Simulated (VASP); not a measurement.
# BP in VASP: notebook, part 2 of 2

VASP 6.6.1. The steps go on from the part before.

## (4) Single point, PBE

This run uses another cell than the first one.

Contents of INCAR:

```
SYSTEM = BP
  PREC = Accurate
  ENCUT = 420
  EDIFF = 1E-6
  ISMEAR = 0
  SIGMA = 0.02
  LREAL = .FALSE.
  LASPH = .TRUE.
  NELM = 120
  ALGO = Normal
  ISIF = 2
  LWAVE = .FALSE.
  LCHARG = .TRUE.
  LDIPOL = .TRUE.
  IDIPOL = 3
  DIPOL = 0.5 0.5 0.500
  GGA = PE
  LELF = .TRUE.
  LVHAR = .TRUE.
  LVACPOTAV = .TRUE.
  NBANDS = 11
  GGA_COMPAT = .FALSE.
  NELMDL = -8
```

Contents of KPOINTS:

```
Automatic mesh
0
G
  12 12 1
  0 0 0
```

Contents of POSCAR:

```
BP
1.0
    3.0350000000      0.0000000000      0.0000000000
   -1.5175000000      2.6283871005      0.0000000000
    0.0000000000      0.0000000000     28.0000000000
B P
1 1
Direct
    0.3333333333      0.6666666667      0.5051071429
    0.6666666667      0.3333333333      0.4948928571
```

Potentials or basis: VASP PAW PBE potentials, release 64 (B, P).

Started as:

```bash
> cat potpaw_PBE.64/B/POTCAR potpaw_PBE.64/P/POTCAR > POTCAR
> mpirun -np 1 vasp_std > vasp.out
```

OUTCAR:

```text
SYSTEM = BP
   PREC = Accurate
   ENCUT = 420
   EDIFF = 1E-6
   ISMEAR = 0
   LREAL = .FALSE.
   LASPH = .TRUE.
   NELM = 120
   ISIF = 2
   GGA = PE
   NELMDL = -8

 ion  position               nearest neighbor table
   1  0.333  0.667  0.505-   2 1.78   2 1.78   2 1.78
   2  0.667  0.333  0.495-   1 1.78   1 1.78   1 1.78

  LATTYP: Found a hexagonal cell.
 ALAT       =     3.0350000000
 C/A-ratio  =     9.2257001647

  Lattice vectors:

 A1 = (   3.0350000000,   0.0000000000,   0.0000000000)
 A2 = (  -1.5175000000,   2.6283871005,   0.0000000000)
 A3 = (   0.0000000000,   0.0000000000,  28.0000000000)

Analysis of symmetry for initial positions (statically):
=====================================================================
 Subroutine PRICEL returns:
 Original cell was already a primitive cell.

 Routine SETGRP: Setting up the symmetry group for a
 hexagonal supercell.

 Subroutine GETGRP returns: Found  6 space group operations
 (whereof  6 operations were pure point group operations)
 out of a pool of 24 trial point group operations.

The static configuration has the point symmetry C_3v.

Analysis of symmetry for dynamics (positions and initial velocities):
=====================================================================
 Subroutine PRICEL returns:
 Original cell was already a primitive cell.

 Routine SETGRP: Setting up the symmetry group for a
 hexagonal supercell.

 Subroutine GETGRP returns: Found  6 space group operations
 (whereof  6 operations were pure point group operations)
 out of a pool of 24 trial point group operations.

The dynamic configuration has the point symmetry C_3v.

 Subroutine INISYM returns: Found  6 space group operations
 (whereof  6 operations are pure point group operations),
 and found     1 'primitive' translations

----------------------------------------------------------------------------------------

                                     Primitive cell

  volume of cell :     223.3603

  direct lattice vectors                    reciprocal lattice vectors
     3.035000000  0.000000000  0.000000000     0.329489292  0.190230731  0.000000000
    -1.517500000  2.628387100  0.000000000     0.000000000  0.380461462  0.000000000
     0.000000000  0.000000000 28.000000000     0.000000000  0.000000000  0.035714286

  length of vectors
     3.035000000  3.035000000 28.000000000     0.380461462  0.380461462  0.035714286

  position of ions in fractional coordinates (direct lattice)
     0.333333333  0.666666667  0.505107143
     0.666666667  0.333333333  0.494892857

  ion indices of the primitive-cell ions
   primitive index   ion index
                 1           1
                 2           2

----------------------------------------------------------------------------------------

 KPOINTS: Automatic mesh

Automatic generation of k-mesh.
 Grid dimensions read from file:
 generate k-points for:   12   12    1

 Generating k-lattice:

  Cartesian coordinates                     Fractional coordinates (reciprocal lattice)
[... 21 lines left out ...]
  0.333333 -0.000000  0.000000      6.000000
  0.416667  0.000000  0.000000      6.000000
[... 11 lines left out ...]
  0.333333  0.250000  0.000000     12.000000
  0.333333  0.333333  0.000000      2.000000
   k-points           NKPTS =     19   k-points in BZ     NKDIM =     19   number of bands    NBANDS=     11
   number of dos      NEDOS =    301   number of ions     NIONS =      2
   total plane-waves  NPLWV =  76800
   dimension x,y,z NGX =    20 NGY =   20 NGZ =  192
   dimension x,y,z NGXF=    40 NGYF=   40 NGZF=  384
   ions per type =               1   1
   NGX,Y,Z   is equivalent  to a cutoff of  10.96, 10.96, 11.40 a.u.
   NGXF,Y,Z  is equivalent  to a cutoff of  21.91, 21.91, 22.80 a.u.
 SYSTEM =  BP
   PREC   = accura    normal or accurate (medium, high low for compatibility)
   ISTART =      0    job   : 0-new  1-cont  2-samecut
   ICHARG =      2    charge: 1-file 2-atom 10-const
   ISPIN  =      1    spin polarized calculation?
   LNONCOLLINEAR =      F non collinear calculations
   LSORBIT =      F    spin-orbit coupling
   LASPH  =      T    aspherical Exc in radial PAW
   ENCUT  =  420.0 eV  30.87 Ry    5.56 a.u.   5.07  5.07 46.79*2*pi/ulx,y,z
   NELM   =    120;   NELMIN=  2; NELMDL= -8     # of ELM steps
   EDIFF  = 0.1E-05   stopping-criterion for ELM
   LREAL  =      F    real-space projection
   EDIFFG = 0.1E-04   stopping-criterion for IOM
   NSW    =      0    number of steps for IOM
   IBRION =     -1    ionic relax: 0-MD 1-quasi-New 2-CG
   NFREE  =      0    steps in history (QN), initial steepest desc. (CG)
   ISIF   =      2    stress and relaxation
   ISYM   =      2    0-nonsym 1-usesym 2-fastsym
   POTIM  = 0.5000    time-step for ionic-motion
   TEBEG  =    0.0;   TEEND  =   0.0 temperature during run
   PSTRESS=    0.0 pullay stress
   NELECT =       8.0000    total number of electrons
   NUPDOWN=      -1.0000    fix difference up-down
   EMIN   =  10.00;   EMAX   =-10.00  energy-range for DOS
   EFERMI =   0.00;   METHOD = LEGACY
   ISMEAR =     0;   SIGMA  =   0.02  broadening in eV -4-tet -1-fermi 0-gaus
   EFERMI_NEDOS =   21; number of points for ismear=-14 and -15
   IALGO  =     38    algorithm
   IMIX   =      4    mixing-type and parameters
     AMIX     =   0.40;   BMIX     =  1.00
     AMIX_MAG =   1.60;   BMIX_MAG =  1.00
  volume/ion in A,a.u.               =     111.68       753.65
  Fermi-wavevector in a.u.,A,eV,Ry     =   0.539638  1.019769  3.962147  0.291210
  Thomas-Fermi vector in A             =   1.566409
   LORBIT       =      0    0 simple, 1 ext, 2 COOP (PROOUT), +10 PAW based schemes
   GGA     = PE    functional components
   LHFCALC =     F    Hartree Fock is set to
   AEXX    =    0.0000 exact exchange contribution
   IVDW    =     0    specifies the selected vdW correction
   LEPSILON=     F    determine dielectric tensor
   LRPA    =     F    only Hartree local field effects (RPA)
 non-spin polarized calculation
 Gauss-broadening in eV      SIGMA  =   0.02
  energy-cutoff  :      420.00
  volume of cell :      223.36
 maximum number of plane-waves:      4396
   NGX = 11   NGY = 11   NGZ = 93

 number of electron       7.9999998 magnetization

 dipolmoment           0.000000      0.000000      0.007589 electrons x Angstroem

 Free energy of the ion-electron system (eV)
  ---------------------------------------------------
  ext. energy  EPLUGINS =         0.00000000
  ---------------------------------------------------
  free energy    TOTEN  =       -11.74972659 eV

  energy without entropy =      -11.74972659  energy(sigma->0) =      -11.74972659

 E-fermi :  -3.5839     XC(G=0):  -1.6094

 val. band max:       -3.7275644083   @ k =   0.3333   0.3333   0.0000
 cond. band min:      -2.7993668093   @ k =   0.3333   0.3333   0.0000
 fundamental gap:      0.9281975990
 Fermi energy:        -3.5839276876

 k-point     1 :       0.0000    0.0000    0.0000
  band No.  band energies     occupation
      1     -18.0741      2.00000
      2      -8.4488      2.00000
      3      -4.7761      2.00000
      4      -4.7761      2.00000
      5      -0.5842      0.00000
      6       0.9812      0.00000
      7       1.2206      0.00000
      8       1.6515      0.00000
      9       1.7432      0.00000
     10       1.7432      0.00000
     11       1.7433      0.00000
[... 239 lines left out ...]
 k-point    19 :       0.3333    0.3333    0.0000
  band No.  band energies     occupation
      1     -13.8854      2.00000
      2     -11.7499      2.00000
      3     -10.3835      2.00000
      4      -3.7276      2.00000
      5      -2.7994      0.00000
      6       2.2598      0.00000
      7       4.7793      0.00000
      8       5.7937      0.00000
      9       6.6672      0.00000
     10       7.9414      0.00000
     11       8.0128      0.00000

------------------------ aborting loop because EDIFF is reached ----------------------------------------

  FORCE on cell =-STRESS in cart. coord.  units (eV):
  Direction    XX          YY          ZZ          XY          YZ          ZX
  --------------------------------------------------------------------------------------
  -------------------------------------------------------------------------------------
  Total        5.9768668      5.9768668     -0.1334786      0.0000000      0.0000000      0.0000000
  in kB       42.8724306     42.8724306     -0.9574502      0.0000000      0.0000000      0.0000000
  external PRESSURE =      28.2624704 kB  Pullay stress =       0.0000000 kB

 VOLUME and BASIS-vectors are now :
 -----------------------------------------------------------------------------
  energy-cutoff  :      420.00
  volume of cell :      223.36
      direct lattice vectors                 reciprocal lattice vectors
     3.035000000  0.000000000  0.000000000     0.329489292  0.190230731  0.000000000
    -1.517500000  2.628387100  0.000000000     0.000000000  0.380461462  0.000000000
     0.000000000  0.000000000 28.000000000     0.000000000  0.000000000  0.035714286

 POSITION                                       TOTAL-FORCE (eV/Angst)
 -----------------------------------------------------------------------------------
     -0.00000      1.75226     14.14300        -0.000000      0.000000     -0.451155
      1.51750      0.87613     13.85700         0.000000     -0.000000      0.451155
 -----------------------------------------------------------------------------------
    total drift:                               -0.000000      0.000000      0.000052

  FREE ENERGIE OF THE ION-ELECTRON SYSTEM (eV)
  ---------------------------------------------------
  free  energy   TOTEN  =       -11.7497265925 eV

  energy  without entropy=      -11.7497265925  energy(sigma->0) =      -11.74972659

 vacuum level on the upper side and lower side of the slab         1.316         1.144
```

Wall time 68 s (1 thread of Intel Xeon (Emerald Rapids), shared host); peak memory 0.26 GiB.

What came out:

```
Free energy            : -11.7497 eV
Largest force          : 0.451 eV/Å
Band gap on the k mesh : 0.93 eV
```

Forces in eV/Å, atoms in the order of the input:
```
B    0.000  0.000 -0.451
P    0.000  0.000  0.451
```

Levels at points of the mesh, in eV from the valence-band top:
| k point | band 2 | band 3 | band 4 | band 5 | band 6 | band 7 |
| --- | --- | --- | --- | --- | --- | --- |
| (0.00, 0.00, 0.00) | -4.72 | -1.05 | -1.05 | 3.14 | 4.71 | 4.95 |
| (0.50, 0.00, 0.00) | -8.68 | -3.37 | -1.15 | 1.31 | 3.66 | 8.15 |

## (5) Single point, PBE

This run uses another cell than the first one.

Contents of INCAR:

```
PREC = Accurate
ENCUT = 420
EDIFF = 1E-6
ISMEAR = 0
SIGMA = 0.02
LREAL = F
LASPH = T
NELM = 120
ALGO = Normal
ISIF = 2
LWAVE = F
LCHARG = F
LDIPOL = T
IDIPOL = 3
DIPOL = 0.5 0.5 0.500
GGA = PE
NBANDS = 11
GGA_COMPAT = F
NELMDL = -8
```

Contents of KPOINTS:

```
regular mesh
0
Gamma
  12 12 1
```

Contents of POSCAR:

```
BP
1.0
    3.2830000000      0.0000000000      0.0000000000
   -1.6415000000      2.8431614006      0.0000000000
    0.0000000000      0.0000000000     28.0000000000
B P
1 1
Direct
    0.3333333333      0.6666666667      0.5025535714
    0.6666666667      0.3333333333      0.4974464286
```

Started as:

```bash
> cat potpaw_PBE.64/B/POTCAR potpaw_PBE.64/P/POTCAR > POTCAR
> mpirun -np 1 vasp_std > vasp.out
```

Run time: 76 s. Hardware: 1 thread of Intel Xeon (Emerald Rapids), shared host; peak memory 0.32 GiB.

The run converged. Its results:

- Free energy: -12.0946 eV
- Largest force: 0.427 eV/Å
- Band gap on the k mesh: 1.00 eV

Forces in eV/Å, atoms in the order of the input:
```
B    0.000  0.000 -0.427
P    0.000  0.000  0.427
```

Levels at points of the mesh, in eV from the valence-band top:
```tsv
k point	band 1	band 2	band 3	band 4	band 5	band 6	band 7	band 8
(0.00, 0.00, 0.00)	-13.26	-3.82	-1.56	-1.56	3.82	4.57	4.57	4.90
(0.50, 0.00, 0.00)	-10.65	-7.99	-3.44	-0.94	1.53	2.73	7.85	8.65
```

## (6) Single point, PBE

This run uses another cell than the first one.

Changes to INCAR since step 5:

```diff
@@ -11,3 +11,3 @@
 LWAVE = F
-LCHARG = F
+LCHARG = T
 LDIPOL = T
@@ -16,2 +16,5 @@
 GGA = PE
+LELF = T
+LVHAR = T
+LVACPOTAV = T
 NBANDS = 11
```

KPOINTS is that of step 5.

Contents of POSCAR:

```
BP
1.0
    3.4070000000      0.0000000000      0.0000000000
   -1.7035000000      2.9505485507      0.0000000000
    0.0000000000      0.0000000000     28.0000000000
B P
1 1
Direct
    0.3333333333      0.6666666667      0.5178571429
    0.6666666667      0.3333333333      0.4821428571
```

Potentials or basis: VASP PAW PBE potentials, release 64 (B, P).

Started as:

```bash
> cat potpaw_PBE.64/B/POTCAR potpaw_PBE.64/P/POTCAR > POTCAR
> mpirun -np 1 vasp_std > vasp.out
```

Wall time 2 min (1 thread of AMD EPYC (Zen 3), shared host); peak memory 0.3 GiB.

It converged, with:

- Free energy: -9.5407 eV
- Largest force: 5.061 eV/Å
- Band gap on the k mesh: zero (bands 4 and 5 overlap by 0.28 eV)

Forces on the atoms (eV/Å):
```
B    0.000  0.000 -5.061
P    0.000  0.000  5.061
```

Levels at points of the mesh, in eV from the Fermi level:
```
           k point  band 2  band 3  band 4  band 5  band 6  band 7
(0.00, 0.00, 0.00)   -4.46    0.20    0.20    0.76    3.97    4.28
(0.50, 0.00, 0.00)   -6.59   -2.01   -1.58   -0.04    3.12    4.85
```

## (7) Overview

```tsv
cell	gap on the mesh (eV)	largest force (eV/Å)
a = 3.221, b = 3.221, c = 28.000 Å, angles 90.0, 90.0, 120.0°, 2 atoms, atomic positions A	1.07	0.87
a = 3.221, b = 3.221, c = 28.000 Å, angles 90.0, 90.0, 120.0°, 2 atoms, atomic positions B	1.30	2.43
a = 3.035, b = 3.035, c = 28.000 Å, angles 90.0, 90.0, 120.0°, 2 atoms, atomic positions A	0.93	0.45
a = 3.283, b = 3.283, c = 28.000 Å, angles 90.0, 90.0, 120.0°, 2 atoms, atomic positions C	1.00	0.43
a = 3.407, b = 3.407, c = 28.000 Å, angles 90.0, 90.0, 120.0°, 2 atoms, atomic positions D	none	5.06
```

Alike in all rows: task single point; level PBE; potentials or basis VASP PAW PBE potentials, release 64 (B, P); no spin polarisation; k mesh 12 × 12 × 1; cutoff (eV) 420; smearing gaussian 0.02 eV.

Absolute energies hang on the potentials; compare differences alone.

The gap in the log of VASP goes by the Fermi energy; the results here count the filled bands.